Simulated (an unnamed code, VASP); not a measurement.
## Two plane-wave programs on Si3N4

```
CELL_PARAMETERS angstrom
0.00000 3.84471 3.84471
3.84471 0.00000 3.84471
3.84471 3.84471 0.00000
ATOMIC_POSITIONS crystal
Si 0.62500 0.62500 0.12500
Si 0.62500 0.12500 0.62500
Si 0.12500 0.62500 0.62500
Si 0.62500 0.62500 0.62500
Si 0.25000 0.25000 0.25000
Si 0.00000 0.00000 0.00000
N 0.86757 0.86757 0.86757
N 0.85271 0.38243 0.38243
N 0.38243 0.38243 0.85271
N 0.38243 0.85271 0.38243
N 0.86757 0.86757 0.39729
N 0.86757 0.39729 0.86757
N 0.38243 0.38243 0.38243
N 0.39729 0.86757 0.86757
```

Alike in both runs: functional LDA; k mesh 4 × 4 × 4; occupations gaussian, width 0.1 eV; no spin polarisation.

The unnamed code relaxed the structure, and its values are those at the end. VASP's run is a single point on that final structure, the one shown.

|  | VASP | unnamed code |
| --- | --- | --- |
| version | VASP 6.6.1 | unnamed code |
| potentials or method | VASP PAW LDA potentials, release 64 (Si, N), cutoff 600 eV | scalar-relativistic, plane waves, PAW |
| valence electrons in the cell | 64 | 64 |

|  | VASP | unnamed code | unnamed code less VASP |
| --- | --- | --- | --- |
| gap on the k mesh at the Fermi level (eV) | 3.38 | 3.40 | +0.013 |
| least direct gap on the mesh (eV) | 3.38 | 3.40 | +0.013 |
| pressure (GPa) | 0.8 | 0.2 | -0.63 |
| rms of the force components (eV/Å) | 0.007 | 0.001 | -0.0064 |

LDA's correlation is that of Perdew and Zunger in VASP and of Perdew and Wang (1992) in the unnamed code.

Time and hardware:

- unnamed code: 2.1 s of wall time on 8 threads of an Intel Xeon Platinum 8375C (Ice Lake), started by `dft run input.yaml --threads 8 --pin off --max-ram 22528MiB --backend cpu --events-out ev --progress --plain --runs-dir out`.

Each time is that of a single run on a host shared with other jobs, which can slow it. The unnamed code's time covers its whole relaxation, of 4 steps. The unnamed code was a development build.
